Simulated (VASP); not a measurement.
Input of a VASP 6.6.1 run:

INCAR

```
PREC = Accurate
ENCUT = 520
EDIFF = 1E-6
ISMEAR = 0
SIGMA = 0.1
LREAL = False
LASPH = True
NELM = 60
ALGO = Normal
ISIF = 2
LWAVE = False
LCHARG = False
GGA = PE
NBANDS = 8
```

File KPOINTS:

```
Automatic mesh
0
Gamma
  22 22 22
```

The input POSCAR:

```
P
1.0
    2.5233683191      0.0000000000      0.0000000000
    0.0000000000      2.5233683191      0.0000000000
    0.0000000000      0.0000000000      2.5233683191
P
1
Direct
    0.0000000000      0.0000000000      0.0000000000
```

Potentials or basis: VASP PAW PBE potentials, release 64 (P).

Launch:

```sh
$ cat potpaw_PBE.64/P/POTCAR > POTCAR
$ mpirun -np 1 vasp_std > vasp.out
```

Q: Estimate the pressure.

A: -8.4 GPa.

Q: Predict the band gap on the k mesh.

A: Zero (an odd number of electrons rules out a gap without spin polarisation).

Caveat: the cell stands under tension; an odd number of electrons without spin polarisation forces a metal; a magnetic or distorted state may lie lower.

Time and hardware: the PBE single point behind this took 13 s on one MPI rank of AMD EPYC 9R45 (Zen 5). The host was shared, so the time is rough.
